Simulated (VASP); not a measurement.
A run of VASP 6.6.1:

Contents of INCAR:

```
PREC = Accurate
ENCUT = 520
EDIFF = 1E-6
ISMEAR = 0
SIGMA = 0.05
LREAL = False
LASPH = True
NELM = 120
ALGO = Normal
ISIF = 2
LWAVE = False
LCHARG = False
GGA = PE
NBANDS = 25
GGA_COMPAT = False
NELMDL = -8
```

KPOINTS

```
regular mesh
0
Gamma
  6 6 6
```

Contents of POSCAR:

```
ZrN
1.0
    0.0000000000      2.3000000000      2.3000000000
    2.3000000000      0.0000000000      2.3000000000
    7.4867513459      7.4867513459     -2.8867513459
Zr N
2 2
Direct
    0.5808149576      0.5808149576      0.1287775636
    0.7424448728      0.7424448728      0.3863326908
    0.0000000000      0.0000000000      0.0000000000
    0.1616299152      0.1616299152      0.2575551272
```

Potentials or basis: VASP PAW PBE potentials, release 64 (Zr_sv, N).

Command:

```console
$ cat potpaw_PBE.64/Zr_sv/POTCAR potpaw_PBE.64/N/POTCAR > POTCAR
$ mpirun -np 1 vasp_std > vasp.out
```

Hardware: 1 thread of Intel(R) Xeon(R) Platinum 8259CL CPU @ 2.50GHz (Skylake/Cascade Lake), with other jobs on the host.

Q: Estimate the wall time of this run.

A: It took 80 s on 1 thread of Intel(R) Xeon(R) Platinum 8259CL CPU @ 2.50GHz (Skylake/Cascade Lake), on a shared host, peak memory 0.24 GiB. Counts: scf iterations 22, k points 32.
